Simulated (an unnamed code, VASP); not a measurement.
**AgCl in VASP and in the unnamed code**

INCAR

```
SYSTEM = AgCl
PREC = Accurate ; ENCUT = 520
EDIFF = 1E-6 ; ISMEAR = -1
SIGMA = 0.02 ; LREAL = .FALSE.
LASPH = .TRUE. ; NELM = 100
ALGO = Normal ; ISIF = 2
LWAVE = .FALSE. ; LCHARG = .FALSE.
GGA = PE ; NBANDS = 16
```

Contents of KPOINTS:

```
regular mesh
0
G
  8 8 8
  0 0 0
```

The input POSCAR:

```
AgCl
1.0
    0.0000000000      2.7731725676      2.7731725676
    2.7731725676      0.0000000000      2.7731725676
    2.7731725676      2.7731725676      0.0000000000
Ag Cl
1 1
Direct
    0.0000000000      0.0000000000      0.0000000000
    0.5000000000      0.5000000000      0.5000000000
```

Input for the unnamed code:

```yaml
crystal:
  lattice:
    - [0.0, 2.7731725676, 2.7731725676]
    - [2.7731725676, 0.0, 2.7731725676]
    - [2.7731725676, 2.7731725676, 0.0]
  atoms:
    - { symbol: Ag, position: [0.0, 0.0, 0.0] }
    - { symbol: Cl, position: [0.5, 0.5, 0.5] }
kpoints:
  mp_grid: { grid: [8, 8, 8] }
  band_path:
    path:
      - [[0.0, 0.0, 0.0], [0.5, 0.0, 0.5], [0.625, 0.25, 0.625]]
      - [[0.375, 0.375, 0.75], [0.0, 0.0, 0.0], [0.5, 0.5, 0.5], [0.5, 0.25, 0.75], [0.5, 0.0, 0.5]]
    npoints: 10
hamiltonian:
  xc: pbe
scf:
  occupations: { method: fermi_dirac, width: 0.02 }
  n_extra_bands: 4
output:
  forces: true
  stress: true
  eigenvalues: true
  write_density: true
  write_potential: true
  elf: true
  volumetric_format: npy
```

Alike in both runs: task single point; functional PBE; k mesh 8 × 8 × 8; occupations fermi-dirac, width 0.02 eV; no spin polarisation.

```csv
,VASP,unnamed code
version,VASP 6.6.1,unnamed code
potentials or method,"VASP PAW PBE potentials, release 64 (Ag, Cl)","plane waves, PAW"
plane-wave cutoff (eV),520,420
valence electrons in the cell,18,26
```

VASP gave:

- gap on the k mesh at the Fermi level (eV): 0.91
- pressure (GPa): 1.5

Q: Estimate the unnamed code's values.

A: gap on the k mesh at the Fermi level (eV): 0.91; pressure (GPa): 1.6.

With one functional, cell and mesh, what is left measures potentials, basis and numerics. VASP's potentials hold 18 valence electrons a cell and the unnamed code's 26, so a difference there can come from the potentials and not from the codes.

How long it took:

|  | VASP | unnamed code |
| --- | --- | --- |
| wall time | not given | 0.77 s |
| run on | 1 core | 2 threads |
| processor | Intel Xeon Platinum 8559C (Emerald Rapids) | not recorded |
| launch command | `mpirun -np 1 vasp_std > vasp.out` | `dft run input.yaml --threads 2 --pin off --max-ram 2211MiB --backend cpu --events-out ev --progress --plain --runs-dir out` |

Each run was timed once on a shared host, so it is rough. A time includes anything else that the run computed. The unnamed code was a development build.
